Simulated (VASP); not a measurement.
# Ta (Im-3m) in VASP: single point with PBE

Aim: the single point of Ta with PBE.

Program: VASP 6.6.1. These are calculated values, not measurements. Logs are shortened: lines on timing, memory, paths and dates and some standing lists are left out, and cuts for length are marked.

### 1 The cell of the first run

The structure is cubic, space group Im-3m (No. 229). The conventional cell has a = 3.320 Å, b = 3.320 Å, c = 3.320 Å, α = 90.00°, β = 90.00°, γ = 90.00°. Ta (site symmetry m-3m) has 14 Ta at 2.87 to 3.32 Å within 3.8 Å.

### 2 Single point, PBE

INCAR reads:

```
SYSTEM = Ta
PREC     = Accurate       ! precision mode
ENCUT    = 500            ! plane-wave cutoff, eV
EDIFF    = 1E-6           ! SCF threshold, eV
ISMEAR   = -1             ! smearing method
SIGMA    = 0.08           ! smearing width, eV
LREAL    = .FALSE.        ! projectors in reciprocal space
LASPH    = .TRUE.         ! aspherical terms in the spheres
NELM     = 120            ! most SCF steps
ALGO     = Normal         ! electronic algorithm
ISIF     = 2              ! what is computed and relaxed
LWAVE    = .FALSE.        ! write WAVECAR
LCHARG   = .FALSE.        ! write CHGCAR
GGA      = PE             ! functional
NBANDS   = 12             ! bands
GGA_COMPAT= .FALSE.
```

KPOINTS reads:

```
Automatic mesh
0
G
  18 18 18
  0 0 0
```

POSCAR reads:

```
Ta
1.0
   -1.6597772830      1.6597772830      1.6597772830
    1.6597772830     -1.6597772830      1.6597772830
    1.6597772830      1.6597772830     -1.6597772830
Ta
1
Direct
    0.0000000000      0.0000000000      0.0000000000
```

Potentials or basis: VASP PAW PBE potentials, release 64 (Ta_pv).

Run with:

```
> cat potpaw_PBE.64/Ta_pv/POTCAR > POTCAR
> mpirun -np 1 vasp_std > vasp.out
```

OUTCAR:

```text
SYSTEM = Ta
   PREC = Accurate
   ENCUT = 500
   EDIFF = 1E-6
   ISMEAR = -1
   LREAL = .FALSE.
   LASPH = .TRUE.
   NELM = 120
   ISIF = 2
   GGA = PE

 ion  position               nearest neighbor table
   1  0.000  0.000  0.000-

  LATTYP: Found a body centered cubic cell.
 ALAT       =     3.3195545660

  Lattice vectors:

 A1 = (  -1.6597772830,   1.6597772830,   1.6597772830)
 A2 = (   1.6597772830,  -1.6597772830,   1.6597772830)
 A3 = (   1.6597772830,   1.6597772830,  -1.6597772830)

Analysis of symmetry for initial positions (statically):
=====================================================================
 Subroutine PRICEL returns:
 Original cell was already a primitive cell.

 Routine SETGRP: Setting up the symmetry group for a
 body centered cubic supercell.

 Subroutine GETGRP returns: Found 48 space group operations
 (whereof 48 operations were pure point group operations)
 out of a pool of 48 trial point group operations.

The static configuration has the point symmetry O_h .

Analysis of symmetry for dynamics (positions and initial velocities):
=====================================================================
 Subroutine PRICEL returns:
 Original cell was already a primitive cell.

 Routine SETGRP: Setting up the symmetry group for a
 body centered cubic supercell.

 Subroutine GETGRP returns: Found 48 space group operations
 (whereof 48 operations were pure point group operations)
 out of a pool of 48 trial point group operations.

The dynamic configuration has the point symmetry O_h .

 Subroutine INISYM returns: Found 48 space group operations
 (whereof 48 operations are pure point group operations),
 and found     1 'primitive' translations

----------------------------------------------------------------------------------------

                                     Primitive cell

  volume of cell :      18.2898

  direct lattice vectors                    reciprocal lattice vectors
    -1.659777283  1.659777283  1.659777283     0.000000000  0.301245236  0.301245236
     1.659777283 -1.659777283  1.659777283     0.301245236  0.000000000  0.301245236
     1.659777283  1.659777283 -1.659777283     0.301245236  0.301245236  0.000000000

  length of vectors
     2.874818583  2.874818583  2.874818583     0.426025099  0.426025099  0.426025099

  position of ions in fractional coordinates (direct lattice)
     0.000000000  0.000000000  0.000000000

  ion indices of the primitive-cell ions
   primitive index   ion index
                 1           1

----------------------------------------------------------------------------------------

 KPOINTS: Automatic mesh

Automatic generation of k-mesh.
 Grid dimensions read from file:
 generate k-points for:   18   18   18

 Generating k-lattice:

  Cartesian coordinates                     Fractional coordinates (reciprocal lattice)
     0.000000000  0.016735846  0.016735846     0.055555556  0.000000000  0.000000000
     0.016735846  0.000000000  0.016735846     0.000000000  0.055555556  0.000000000
     0.016735846  0.016735846  0.000000000     0.000000000  0.000000000  0.055555556

  Length of vectors
     0.023668061  0.023668061  0.023668061

  Shift w.r.t. Gamma in fractional coordinates (k-lattice)
     0.000000000  0.000000000  0.000000000

 Subroutine IBZKPT returns following result:
 ===========================================

 Found    195 irreducible k-points:

 Following reciprocal coordinates:
            Coordinates               Weight
  0.000000  0.000000  0.000000      1.000000
  0.055556  0.000000  0.000000     12.000000
  0.111111  0.000000  0.000000     12.000000
  0.166667  0.000000  0.000000     12.000000
  0.222222  0.000000  0.000000     12.000000
  0.277778  0.000000  0.000000     12.000000
[... 16 lines left out ...]
  0.333333  0.111111  0.000000     48.000000
  0.388889  0.111111  0.000000     48.000000
 [... further k-points ...]
   k-points           NKPTS =    195   k-points in BZ     NKDIM =    195   number of bands    NBANDS=     12
   number of dos      NEDOS =    301   number of ions     NIONS =      1
   total plane-waves  NPLWV =  13824
   dimension x,y,z NGX =    24 NGY =   24 NGZ =   24
   dimension x,y,z NGXF=    48 NGYF=   48 NGZF=   48
   ions per type =               1
   NGX,Y,Z   is equivalent  to a cutoff of  13.88, 13.88, 13.88 a.u.
   NGXF,Y,Z  is equivalent  to a cutoff of  27.76, 27.76, 27.76 a.u.
 SYSTEM =  Ta
   PREC   = accura    normal or accurate (medium, high low for compatibility)
   ISTART =      0    job   : 0-new  1-cont  2-samecut
   ICHARG =      2    charge: 1-file 2-atom 10-const
   ISPIN  =      1    spin polarized calculation?
   LNONCOLLINEAR =      F non collinear calculations
   LSORBIT =      F    spin-orbit coupling
   LASPH  =      T    aspherical Exc in radial PAW
   ENCUT  =  500.0 eV  36.75 Ry    6.06 a.u.   5.24  5.24  5.24*2*pi/ulx,y,z
   NELM   =    120;   NELMIN=  2; NELMDL= -5     # of ELM steps
   EDIFF  = 0.1E-05   stopping-criterion for ELM
   LREAL  =      F    real-space projection
   EDIFFG = 0.1E-04   stopping-criterion for IOM
   NSW    =      0    number of steps for IOM
   IBRION =     -1    ionic relax: 0-MD 1-quasi-New 2-CG
   NFREE  =      0    steps in history (QN), initial steepest desc. (CG)
   ISIF   =      2    stress and relaxation
   ISYM   =      2    0-nonsym 1-usesym 2-fastsym
   POTIM  = 0.5000    time-step for ionic-motion
   TEBEG  =    0.0;   TEEND  =   0.0 temperature during run
   PSTRESS=    0.0 pullay stress
   NELECT =      11.0000    total number of electrons
   NUPDOWN=      -1.0000    fix difference up-down
   EMIN   =  10.00;   EMAX   =-10.00  energy-range for DOS
   EFERMI =   0.00;   METHOD = LEGACY
   ISMEAR =    -1;   SIGMA  =   0.08  broadening in eV -4-tet -1-fermi 0-gaus
   EFERMI_NEDOS =   21; number of points for ismear=-14 and -15
   IALGO  =     38    algorithm
   IMIX   =      4    mixing-type and parameters
     AMIX     =   0.40;   BMIX     =  1.00
     AMIX_MAG =   1.60;   BMIX_MAG =  1.00
  volume/ion in A,a.u.               =      18.29       123.43
  Fermi-wavevector in a.u.,A,eV,Ry     =   1.381877  2.611368 25.981451  1.909583
  Thomas-Fermi vector in A             =   2.506620
   LORBIT       =      0    0 simple, 1 ext, 2 COOP (PROOUT), +10 PAW based schemes
   GGA     = PE    functional components
   LHFCALC =     F    Hartree Fock is set to
   AEXX    =    0.0000 exact exchange contribution
   IVDW    =     0    specifies the selected vdW correction
   LEPSILON=     F    determine dielectric tensor
   LRPA    =     F    only Hartree local field effects (RPA)
 non-spin polarized calculation
  energy-cutoff  :      500.00
  volume of cell :       18.29
 maximum number of plane-waves:       478
 NGX is ok and might be reduce to    24

 number of electron      11.0000001 magnetization

 Free energy of the ion-electron system (eV)
  ---------------------------------------------------
  ext. energy  EPLUGINS =         0.00000000
  ---------------------------------------------------
  free energy    TOTEN  =       -11.82664267 eV

  energy without entropy =      -11.79869372  energy(sigma->0) =      -11.81266820

 E-fermi :   5.3743     XC(G=0): -12.5397

 val. band max:        5.3741740685   @ k =   0.3333   0.1667   0.0556
 cond. band min:       5.3900160615   @ k =  -0.2778   0.3889   0.1111
 fundamental gap:      0.0158419930
 Fermi energy:         5.3742794114

 k-point     1 :       0.0000    0.0000    0.0000
  band No.  band energies     occupation
      1     -27.7681      2.00000
      2     -27.7681      2.00000
      3     -27.7681      2.00000
      4      -2.4945      2.00000
      5       6.0980      0.00024
      6       6.0980      0.00024
      7       6.0980      0.00024
      8       9.3169      0.00000
      9       9.3169      0.00000
     10      20.0097      0.00000
     11      20.3010      0.00000
     12      20.3010      0.00000

 k-point     2 :       0.0556    0.0000    0.0000
  band No.  band energies     occupation
      1     -27.8046      2.00000
      2     -27.7794      2.00000
      3     -27.7683      2.00000
      4      -2.3587      2.00000
      5       6.0094      0.00071
      6       6.0731      0.00032
      7       6.2306      0.00004
      8       9.1716      0.00000
      9       9.3171      0.00000
     10      20.0099      0.00000
     11      20.4238      0.00000
     12      20.5396      0.00000

 k-point     3 :       0.1111    0.0000    0.0000
  band No.  band energies     occupation
      1     -27.9088      2.00000
      2     -27.8117      2.00000
      3     -27.7688      2.00000
      4      -1.9647      2.00000
      5       5.7653      0.01497
      6       5.9678      0.00120
      7       6.6243      0.00000
      8       8.8662      0.00000
      9       9.3250      0.00000
     10      20.0094      0.00000
     11      20.7309      0.00000
     12      21.2319      0.00000

 k-point     4 :       0.1667    0.0000    0.0000
  band No.  band energies     occupation
      1     -28.0651      2.00000
      2     -27.8609      2.00000
      3     -27.7696      2.00000
      4      -1.3559      2.00000
      5       5.4187      0.72954
      6       5.7312      0.02284
      7       7.2669      0.00000
      8       8.6535      0.00000
      9       9.3591      0.00000
     10      20.0087      0.00000
     11      20.9901      0.00000
     12      22.3182      0.00000

 k-point     5 :       0.2222    0.0000    0.0000
  band No.  band energies     occupation
      1     -28.2518      2.00000
      2     -27.9206      2.00000
      3     -27.7706      2.00000
      4      -0.6131      2.00000
      5       5.0303      1.97322
      6       5.4149      0.75159
      7       8.1364      0.00000
      8       8.6633      0.00000
      9       9.4386      0.00000
     10      20.0070      0.00000
     11      20.7768      0.00000
     12      22.4227      0.00000
[... 228 lines left out ...]
      1     -28.4706      2.00000
      2     -27.9939      2.00000
      3     -27.8170      2.00000
      4       0.4744      2.00000
      5       4.6233      1.99983
      6       4.9178      1.99337
      7       8.4838      0.00000
      8       9.7245      0.00000
      9       9.9113      0.00000
     10      19.9182      0.00000
     11      20.0671      0.00000
     12      21.5028      0.00000

 k-point    22 :       0.2778    0.1111    0.0000
  band No.  band energies     occupation
      1     -28.6199      2.00000
      2     -28.0641      2.00000
      3     -27.8201      2.00000
      4       1.0620      2.00000
      5       4.3275      2.00000
      6       4.9846      1.98478
      7       8.7499      0.00000
      8      10.0279      0.00000
      9      10.9337      0.00000
     10      18.7638      0.00000
     11      19.9888      0.00000
     12      20.2187      0.00000

 k-point    23 :       0.3333    0.1111    0.0000
  band No.  band energies     occupation
      1     -28.7385      2.00000
      2     -28.1219      2.00000
      3     -27.8223      2.00000
      4       1.3570      2.00000
      5       4.1137      2.00000
      6       5.4121      0.76818
      7       8.9979      0.00000
      8      10.1478      0.00000
      9      12.1322      0.00000
     10      17.6183      0.00000
     11      18.9748      0.00000
     12      20.0197      0.00000

 k-point    24 :       0.3889    0.1111    0.0000
  band No.  band energies     occupation
      1     -28.8146      2.00000
      2     -28.1597      2.00000
      3     -27.8235      2.00000
      4       1.4367      2.00000
      5       3.9820      2.00000
      6       5.9777      0.00106
      7       9.0626      0.00000
      8      10.3287      0.00000
      9      13.1128      0.00000
     10      16.6372      0.00000
     11      18.2549      0.00000
     12      20.0170      0.00000

 [... further k-points ...]

------------------------ aborting loop because EDIFF is reached ----------------------------------------

  FORCE on cell =-STRESS in cart. coord.  units (eV):
  Direction    XX          YY          ZZ          XY          YZ          ZX
  --------------------------------------------------------------------------------------
  -------------------------------------------------------------------------------------
  Total        0.0097058      0.0097058      0.0097058     -0.0000000     -0.0000000      0.0000000
  in kB        0.8502186      0.8502186      0.8502186     -0.0000000     -0.0000000      0.0000000
  external PRESSURE =       0.8502186 kB  Pullay stress =       0.0000000 kB

 VOLUME and BASIS-vectors are now :
 -----------------------------------------------------------------------------
  energy-cutoff  :      500.00
  volume of cell :       18.29
      direct lattice vectors                 reciprocal lattice vectors
    -1.659777283  1.659777283  1.659777283     0.000000000  0.301245236  0.301245236
     1.659777283 -1.659777283  1.659777283     0.301245236  0.000000000  0.301245236
     1.659777283  1.659777283 -1.659777283     0.301245236  0.301245236  0.000000000

 POSITION                                       TOTAL-FORCE (eV/Angst)
 -----------------------------------------------------------------------------------
      0.00000      0.00000      0.00000         0.000000      0.000000      0.000000
 -----------------------------------------------------------------------------------
    total drift:                                0.000000      0.000000      0.000000

  FREE ENERGIE OF THE ION-ELECTRON SYSTEM (eV)
  ---------------------------------------------------
  free  energy   TOTEN  =       -11.8266426691 eV

  energy  without entropy=      -11.7986937221  energy(sigma->0) =      -11.81266820
```

Wall time 30 s (1 thread of Intel Xeon (Emerald Rapids), shared host); peak memory 0.17 GiB.

What came out:

```
Free energy            : -11.8266 eV
Pressure               : 0.1 GPa
Band gap on the k mesh : zero (an odd number of electrons rules out a gap without spin polarisation)
```

Levels at points of the mesh, in eV from the Fermi level:
| k point | band 2 | band 3 | band 4 | band 5 | band 6 | band 7 | band 8 | band 9 |
| --- | --- | --- | --- | --- | --- | --- | --- | --- |
| (0.00, 0.00, 0.00) | -33.14 | -33.14 | -7.87 | 0.72 | 0.72 | 0.72 | 3.94 | 3.94 |
| (0.50, 0.00, 0.00) | -33.50 | -33.15 | -4.32 | -1.51 | 1.51 | 3.81 | 4.82 | 7.64 |
| (0.50, 0.50, 0.50) | -33.92 | -33.92 | -3.72 | -3.72 | 6.70 | 6.70 | 6.70 | 8.51 |

Caveat: spin-orbit coupling is left out, which moves the levels of the heavy elements.
